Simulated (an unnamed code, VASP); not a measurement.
**Two plane-wave programs on BN**

```
CELL_PARAMETERS angstrom
0.00000 1.90941 1.90941
1.90941 0.00000 1.90941
1.81114 1.81114 0.09827
ATOMIC_POSITIONS crystal
B 0.00000 0.00000 0.00000
N 0.75000 0.75000 0.75000
```

Alike in both runs: task single point; functional LDA; k mesh 12 × 12 × 12; occupations gaussian, width 0.05 eV; no spin polarisation.

```csv
,VASP,unnamed code
version,VASP 6.6.1,unnamed code
potentials or method,"VASP PAW LDA potentials, release 64 (B, N), cutoff 600 eV","scalar-relativistic, plane waves, PAW"
valence electrons in the cell,8,8
```

```tsv
	VASP	unnamed code	unnamed code less VASP
gap on the k mesh at the Fermi level (eV)	4.05	4.06	+0.008
least direct gap on the mesh (eV)	7.61	7.61	+0.005
rms of the force components (eV/Å)	0.056	0.044	-0.0124
```

LDA's correlation is that of Perdew and Zunger in VASP and of Perdew and Wang (1992) in the unnamed code. Atom by atom the forces differ by 0.012 eV/Å (rms over components).

Time and hardware:

- unnamed code: 5 s of wall time on 1 thread of an Arm Neoverse N1, started by `dft run input.yaml --threads 1 --pin off --max-ram 2048MiB --backend cpu --events-out ev --progress --plain --runs-dir out`.

Each run was timed once on a host shared with other jobs, which can slow it. A time includes anything else that the run computed. The unnamed code was a development build.
